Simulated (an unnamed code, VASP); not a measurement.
**One calculation of PtSO, two programs**

File POSCAR:

```
PtSO
1.0
    3.3419085959      0.0000000000      0.0000000000
   -1.6709542979      2.9231195186      0.0000000000
    0.0000000000      0.0000000000     29.5033824832
Pt O S
1 1 1
Direct
    0.3831051149      0.7662102299      0.3039261605
    0.5883674049      0.1767348098      0.3508237198
    0.6951941468      0.3903882937      0.2603994256
```

The input INCAR.step1:

```
PREC = Accurate
ENCUT = 520
EDIFF = 1E-5
ISMEAR = 0
SIGMA = 0.01
LREAL = F
LASPH = T
NELM = 100
ALGO = Normal
ISIF = 2
LWAVE = T
LCHARG = F
LDIPOL = T
IDIPOL = 3
DIPOL = 0.5 0.5 0.305
GGA = PE
NBANDS = 18
```

Contents of INCAR.step2:

```
PREC = Accurate
ENCUT = 520
EDIFF = 1E-6
ISMEAR = 0
SIGMA = 0.01
LREAL = F
LASPH = T
NELM = 100
ALGO = Normal
ISIF = 2
LWAVE = F
LCHARG = F
LDIPOL = T
IDIPOL = 3
DIPOL = 0.5 0.5 0.305
GGA = PE
LHFCALC = T
HFSCREEN = 0.2079
PRECFOCK = Normal
ISTART = 1
NBANDS = 18
```

Contents of KPOINTS:

```
regular mesh
0
Gamma
  6 6 1
```

Input for the unnamed code:

```yaml
crystal:
  lattice:
    - [3.3419085959, 0.0, 0.0]
    - [-1.6709542979, 2.9231195186, 0.0]
    - [0.0, 0.0, 29.5033824832]
  atoms:
    - { symbol: Pt, position: [0.3831051149, 0.7662102299, 0.3039261605] }
    - { symbol: O, position: [0.5883674049, 0.1767348098, 0.3508237198] }
    - { symbol: S, position: [0.6951941468, 0.3903882937, 0.2603994256] }
  periodic: [true, true, false]
kpoints:
  mp_grid: { grid: [6, 6, 1] }
  band_path:
    path:
      - [0.0, 0.0, 0.0]
      - [0.5, 0.0, 0.0]
      - [0.3333333333, 0.3333333333, 0.0]
      - [0.2, 0.0, 0.0]
      - [0.0, 0.140625, 0.0]
    npoints: 1
hamiltonian:
  xc: hse06
scf:
  occupations: { method: fixed }
  n_extra_bands: 4
output:
  forces: true
  stress: true
  eigenvalues: true
```

Change from the starting cell: uniaxial y strain +1.0%.

Alike in both runs: task single point; functional HSE06; k mesh 6 × 6 × 1; no spin polarisation.

|  | VASP | unnamed code |
| --- | --- | --- |
| version | VASP 6.6.1 | unnamed code |
| potentials or method | VASP PAW PBE potentials, release 64 (Pt, O, S) | plane waves, PAW |
| plane-wave cutoff (eV) | 520 | 420 |
| occupations | gaussian, width 0.01 eV | fixed |
| valence electrons in the cell | 22 | 30 |

VASP gave:

* gap on the k mesh at the Fermi level (eV): 1.15
* rms of the force components (eV/Å): 0.197

What did the unnamed code give for the same quantities?

gap on the k mesh at the Fermi level (eV): 1.15; rms of the force components (eV/Å): 0.326.

Atom by atom the forces differ by 0.146 eV/Å (rms over components). One of these differences is far larger than is usual between the two programs; its cause wasn't traced. VASP's potentials hold 22 valence electrons a cell and the unnamed code's 30, so a difference there can come from the potentials and not from the codes. The unnamed code's warnings: stress exchange threshold loose, stress scf threshold loose.

Spin-orbit coupling is off throughout.

How long it took:

|  | unnamed code | VASP |
| --- | --- | --- |
| wall time | 88 s | not given |
| run on | 2 threads | 1 core |
| processor | AMD EPYC 7R13 (Zen 3) | virtual AMD Turin |
| GPUs | 1 NVIDIA H100 GPU | none |
| launch command | not recorded | `mpirun -np 1 vasp_std > vasp.out` |

Each time is that of a single run on a host shared with other jobs, which can slow it. A time includes anything else that the run computed. The unnamed code was a development build. These times show the scale of the cost.
